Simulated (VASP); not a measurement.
# MgB2 (P6/mmm) in VASP: relaxation of cell and atoms with r2SCAN

Aim: the relaxation of cell and atoms of MgB2 with r2SCAN.

All numbers are computed with VASP 6.6.1; they aren't measurements. Logs are shortened: lines on timing, memory, paths and dates and some standing lists are left out, and cuts for length are marked.

## (1) The cell of the first run

The structure is hexagonal, space group P6/mmm (No. 191). Conventional cell: a = 3.080 Å, b = 3.080 Å, c = 3.520 Å, α = 90.00°, β = 90.00°, γ = 120.00°. Mg (site symmetry 6/mmm) has 12 B at 2.50 Å and 6 Mg at 3.08 Å within 3.3 Å. Within 2.4 Å of B (site symmetry -6m2) lie 3 B at 1.78 Å.

## (2) Relaxation of cell and atoms, r2SCAN

POSCAR

```
MgB2
1.0
    3.0800000000      0.0000000000      0.0000000000
   -1.5400000000      2.6673582400      0.0000000000
    0.0000000000      0.0000000000      3.5200000000
Mg B
1 2
Direct
    0.0000000000      0.0000000000      0.0000000000
    0.3333333333      0.6666666667      0.5000000000
    0.6666666667      0.3333333333      0.5000000000
```

INCAR.step1

```
  PREC = Accurate
  ENCUT = 600
  ISMEAR = 0
  SIGMA = 0.1
  LREAL = F
  LASPH = T
  NELM = 80
  GGA = PE
  ALGO = Normal
  EDIFF = 1E-4
  LWAVE = T
  LCHARG = F
```

INCAR.step2

```
  PREC = Accurate
  ENCUT = 600
  EDIFF = 1E-6
  ISMEAR = 0
  SIGMA = 0.1
  LREAL = F
  LASPH = T
  NELM = 80
  ALGO = Normal
  ISIF = 3
  LWAVE = F
  LCHARG = F
  METAGGA = R2SCAN
  LMIXTAU = T
  IBRION = 2
  NSW = 80
  EDIFFG = -0.003
  ISTART = 1
```

KPOINTS

```
regular mesh
0
Gamma
  24 24 18
```

Potentials or basis: VASP PAW PBE potentials, release 64 (Mg, B).

On the command line:

```bash
$ cat potpaw_PBE.64/Mg/POTCAR potpaw_PBE.64/B/POTCAR > POTCAR
$ cp INCAR.step1 INCAR
$ mpirun -np 1 vasp_std > vasp.out
$ cp INCAR.step2 INCAR
$ mpirun -np 1 vasp_std > vasp.out
```

OUTCAR:

```text
PREC = Accurate
   ENCUT = 600
   EDIFF = 1E-6
   ISMEAR = 0
   LREAL = F
   LASPH = T
   NELM = 80
   ISIF = 3
   METAGGA = R2SCAN
   IBRION = 2
   NSW = 80
   EDIFFG = -0.003
   ISTART = 1

 ion  position               nearest neighbor table
   1  0.000  0.000  0.000-   2 2.50   2 2.50   3 2.50   3 2.50   2 2.50   3 2.50   2 2.50   3 2.50
                             3 2.50   3 2.50   2 2.50   2 2.50
   2  0.333  0.667  0.500-   3 1.78   3 1.78   3 1.78   1 2.50   1 2.50   1 2.50   1 2.50   1 2.50
                             1 2.50
   3  0.667  0.333  0.500-   2 1.78   2 1.78   2 1.78   1 2.50   1 2.50   1 2.50   1 2.50   1 2.50
                             1 2.50

  LATTYP: Found a hexagonal cell.
 ALAT       =     3.0800000000
 C/A-ratio  =     1.1428571429

  Lattice vectors:

 A1 = (   3.0800000000,   0.0000000000,   0.0000000000)
 A2 = (  -1.5400000000,   2.6673582400,   0.0000000000)
 A3 = (   0.0000000000,   0.0000000000,   3.5200000000)

Analysis of symmetry for initial positions (statically):
=====================================================================
 Subroutine PRICEL returns:
 Original cell was already a primitive cell.

 Routine SETGRP: Setting up the symmetry group for a
 hexagonal supercell.

 Subroutine GETGRP returns: Found 24 space group operations
 (whereof 24 operations were pure point group operations)
 out of a pool of 24 trial point group operations.

The static configuration has the point symmetry D_6h.

Analysis of symmetry for dynamics (positions and initial velocities):
=====================================================================
 Subroutine PRICEL returns:
 Original cell was already a primitive cell.

 Routine SETGRP: Setting up the symmetry group for a
 hexagonal supercell.

 Subroutine GETGRP returns: Found 24 space group operations
 (whereof 24 operations were pure point group operations)
 out of a pool of 24 trial point group operations.

The dynamic configuration has the point symmetry D_6h.

 Subroutine INISYM returns: Found 24 space group operations
 (whereof 24 operations are pure point group operations),
 and found     1 'primitive' translations

----------------------------------------------------------------------------------------

                                     Primitive cell

  volume of cell :      28.9184

  direct lattice vectors                    reciprocal lattice vectors
     3.080000000  0.000000000  0.000000000     0.324675325  0.187451386  0.000000000
    -1.540000000  2.667358240  0.000000000     0.000000000  0.374902773  0.000000000
     0.000000000  0.000000000  3.520000000     0.000000000  0.000000000  0.284090909

  length of vectors
     3.080000000  3.079999997  3.520000000     0.374902772  0.374902773  0.284090909

  position of ions in fractional coordinates (direct lattice)
     0.000000000  0.000000000  0.000000000
     0.333333333  0.666666667  0.500000000
     0.666666667  0.333333333  0.500000000

  ion indices of the primitive-cell ions
   primitive index   ion index
                 1           1
                 2           2
                 3           3

----------------------------------------------------------------------------------------

 KPOINTS: regular mesh

Automatic generation of k-mesh.
 Grid dimensions read from file:
 generate k-points for:   24   24   18

 Generating k-lattice:

  Cartesian coordinates                     Fractional coordinates (reciprocal lattice)
     0.013528139  0.007810474  0.000000000     0.041666667 -0.000000000  0.000000000
     0.000000000  0.015620949  0.000000000     0.000000000  0.041666667  0.000000000
     0.000000000  0.000000000  0.015782828     0.000000000  0.000000000  0.055555556

  Length of vectors
     0.015620949  0.015620949  0.015782828

  Shift w.r.t. Gamma in fractional coordinates (k-lattice)
     0.000000000  0.000000000  0.000000000

 Subroutine IBZKPT returns following result:
 ===========================================

 Found    610 irreducible k-points:

 Following reciprocal coordinates:
            Coordinates               Weight
  0.000000  0.000000  0.000000      1.000000
  0.041667  0.000000  0.000000      6.000000
  0.083333  0.000000  0.000000      6.000000
  0.125000 -0.000000  0.000000      6.000000
  0.166667  0.000000  0.000000      6.000000
  0.208333  0.000000  0.000000      6.000000
[... 16 lines left out ...]
  0.416667  0.041667  0.000000     12.000000
  0.458333  0.041667  0.000000     12.000000
 [... further k-points ...]
   k-points           NKPTS =    610   k-points in BZ     NKDIM =    610   number of bands    NBANDS=      8
   number of dos      NEDOS =    301   number of ions     NIONS =      3
   total plane-waves  NPLWV =  21952
   dimension x,y,z NGX =    28 NGY =   28 NGZ =   28
   dimension x,y,z NGXF=    56 NGYF=   56 NGZF=   56
   ions per type =               1   2
   NGX,Y,Z   is equivalent  to a cutoff of  15.11, 15.11, 13.22 a.u.
   NGXF,Y,Z  is equivalent  to a cutoff of  30.23, 30.23, 26.45 a.u.
 SYSTEM =  unknown system
   PREC   = accura    normal or accurate (medium, high low for compatibility)
   ISTART =      1    job   : 0-new  1-cont  2-samecut
   ICHARG =      0    charge: 1-file 2-atom 10-const
   ISPIN  =      1    spin polarized calculation?
   LNONCOLLINEAR =      F non collinear calculations
   LSORBIT =      F    spin-orbit coupling
   LASPH  =      T    aspherical Exc in radial PAW
   ENCUT  =  600.0 eV  44.10 Ry    6.64 a.u.   6.15  6.15  7.03*2*pi/ulx,y,z
   NELM   =     80;   NELMIN=  2; NELMDL=  0     # of ELM steps
   EDIFF  = 0.1E-05   stopping-criterion for ELM
   LREAL  =      F    real-space projection
   EDIFFG = -.3E-02   stopping-criterion for IOM
   NSW    =     80    number of steps for IOM
   IBRION =      2    ionic relax: 0-MD 1-quasi-New 2-CG
   NFREE  =      1    steps in history (QN), initial steepest desc. (CG)
   ISIF   =      3    stress and relaxation
   ISYM   =      2    0-nonsym 1-usesym 2-fastsym
   POTIM  = 0.5000    time-step for ionic-motion
   TEBEG  =    0.0;   TEEND  =   0.0 temperature during run
   PSTRESS=    0.0 pullay stress
   NELECT =       8.0000    total number of electrons
   NUPDOWN=      -1.0000    fix difference up-down
   EMIN   =  10.00;   EMAX   =-10.00  energy-range for DOS
   EFERMI =   0.00;   METHOD = LEGACY
   ISMEAR =     0;   SIGMA  =   0.10  broadening in eV -4-tet -1-fermi 0-gaus
   EFERMI_NEDOS =   21; number of points for ismear=-14 and -15
   IALGO  =     38    algorithm
   IMIX   =      4    mixing-type and parameters
     AMIX     =   0.40;   BMIX     =  1.00
     AMIX_MAG =   1.60;   BMIX_MAG =  1.00
  volume/ion in A,a.u.               =       9.64        65.05
  Fermi-wavevector in a.u.,A,eV,Ry     =   1.066711  2.015791 15.481680  1.137871
  Thomas-Fermi vector in A             =   2.202304
   LORBIT       =      0    0 simple, 1 ext, 2 COOP (PROOUT), +10 PAW based schemes
   METAGGA = R2SCAN    functional components
   LHFCALC =     F    Hartree Fock is set to
   AEXX    =    0.0000 exact exchange contribution
   IVDW    =     0    specifies the selected vdW correction
   LEPSILON=     F    determine dielectric tensor
   LRPA    =     F    only Hartree local field effects (RPA)
 conjugate gradient relaxation of ions
 non-spin polarized calculation
 Gauss-broadening in eV      SIGMA  =   0.10
  energy-cutoff  :      600.00
  volume of cell :       28.92
 maximum number of plane-waves:       986
 NGX is ok and might be reduce to    28
   NGX = 13   NGY = 13   NGZ = 15

--------------------------------------- Ionic step        1  -------------------------------------------

 number of electron       8.0000000 magnetization

 Free energy of the ion-electron system (eV)
  ---------------------------------------------------
  ext. energy  EPLUGINS =         0.00000000
  ---------------------------------------------------
  free energy    TOTEN  =       -19.40659165 eV

  energy without entropy =      -19.40380370  energy(sigma->0) =      -19.40519767

------------------------ aborting loop because EDIFF is reached ----------------------------------------

  FORCE on cell =-STRESS in cart. coord.  units (eV):
  Direction    XX          YY          ZZ          XY          YZ          ZX
  --------------------------------------------------------------------------------------
  -------------------------------------------------------------------------------------
  Total       -0.4024206     -0.4024206     -0.2769006      0.0000000      0.0000000      0.0000000
  in kB      -22.2954432    -22.2954432    -15.3412172      0.0000000      0.0000000      0.0000000
  external PRESSURE =     -19.9773679 kB  Pullay stress =       0.0000000 kB
[... 244 lines left out ...]
  energy  without entropy=      -19.4061747259  energy(sigma->0) =      -19.40755786

--------------------------------------- Ionic step        8  -------------------------------------------

 number of electron       8.0000000 magnetization

 Free energy of the ion-electron system (eV)
  ---------------------------------------------------
  ext. energy  EPLUGINS =         0.00000000
  ---------------------------------------------------
  free energy    TOTEN  =       -19.40895778 eV

  energy without entropy =      -19.40619141  energy(sigma->0) =      -19.40757459

 E-fermi :   5.3970     XC(G=0): -11.5984

 val. band max:        5.3929056890   @ k =   0.3333   0.2083   0.3333
 cond. band min:       5.4004338261   @ k =   0.0417   0.0417   0.1667
 fundamental gap:      0.0075281371
 Fermi energy:         5.3969670843

 k-point     1 :       0.0000    0.0000    0.0000
  band No.  band energies     occupation
      1      -7.9274      2.00000
      2       2.2300      2.00000
      3       5.7947      0.00000
      4       5.7947      0.00000
      5       7.4089      0.00000
      6      12.0899      0.00000
      7      12.0899      0.00000
      8      14.0639      0.00000
[... 243 lines left out ...]
 k-point    24 :       0.4583    0.0417    0.0000
  band No.  band energies     occupation
      1      -3.9425      2.00000
      2      -2.7998      2.00000
      3       2.9059      2.00000
      4       5.5796      0.00982
      5       8.7658      0.00000
      6       9.7276      0.00000
      7      11.2462      0.00000
      8      13.5027      0.00000

 [... further k-points ...]

------------------------ aborting loop because EDIFF is reached ----------------------------------------

  FORCE on cell =-STRESS in cart. coord.  units (eV):
  Direction    XX          YY          ZZ          XY          YZ          ZX
  --------------------------------------------------------------------------------------
  -------------------------------------------------------------------------------------
  Total       -0.0079149     -0.0079149      0.0070961     -0.0000000      0.0000000      0.0000000
  in kB       -0.4442239     -0.4442239      0.3982654     -0.0000000      0.0000000      0.0000000
  external PRESSURE =      -0.1633941 kB  Pullay stress =       0.0000000 kB
[... 18 lines left out ...]
  FREE ENERGIE OF THE ION-ELECTRON SYSTEM (eV)
  ---------------------------------------------------
  free  energy   TOTEN  =       -19.4089577768 eV

  energy  without entropy=      -19.4061914098  energy(sigma->0) =      -19.40757459

 reached required accuracy - stopping structural energy minimisation
```

Wall time 54 min (1 thread of Oxide Virtual Turin-like, shared host); peak memory 0.32 GiB.

Results:

* Free energy: -19.4090 eV
* Relaxed volume: 9.52 Å³/atom
* Relaxed cell: a = 3.067 Å, b = 3.067 Å, c = 3.503 Å, α = 90.00°, β = 90.00°, γ = 120.00°
* Space group after relaxing (to 0.1 Å): P6/mmm (No. 191)
* Energy gained by relaxing: 0.8 meV/atom
* Ionic steps: 8
* Pressure after relaxing: 0.0 GPa
* Band gap on the k mesh: zero (bands 4 and 5 overlap by 4.03 eV)

The path:
```
step  energy change (eV)  largest force (eV/Å)  pressure (GPa)  volume (Å³)
   1              0.0000                0.0000           -2.00        28.92
   2             -0.0019                0.0000            0.82        28.42
   3             -0.0023                0.0000           -0.03        28.56
   4             -0.0023                0.0000           -0.06        28.57
   5             -0.0024                0.0000           -0.04        28.55
   6             -0.0024                0.0000           -0.05        28.55
   7             -0.0023                0.0000           -0.02        28.54
   8             -0.0024                0.0000           -0.02        28.55
```

Final structure:
```cif
data_structure
_symmetry_space_group_name_H-M 'P 1'
_symmetry_Int_Tables_number 1
_cell_length_a 3.0674
_cell_length_b 3.0674
_cell_length_c 3.5034
_cell_angle_alpha 90.000
_cell_angle_beta 90.000
_cell_angle_gamma 120.000
_cell_volume 28.55
loop_
_atom_site_label
_atom_site_type_symbol
_atom_site_fract_x
_atom_site_fract_y
_atom_site_fract_z
_atom_site_occupancy
Mg1 Mg 0.00000 0.00000 0.00000 1
B1 B 0.33333 0.66667 0.50000 1
B2 B 0.66667 0.33333 0.50000 1
```

Caveat: the PAW data sets were made with another functional, which shifts forces and pressure a little.
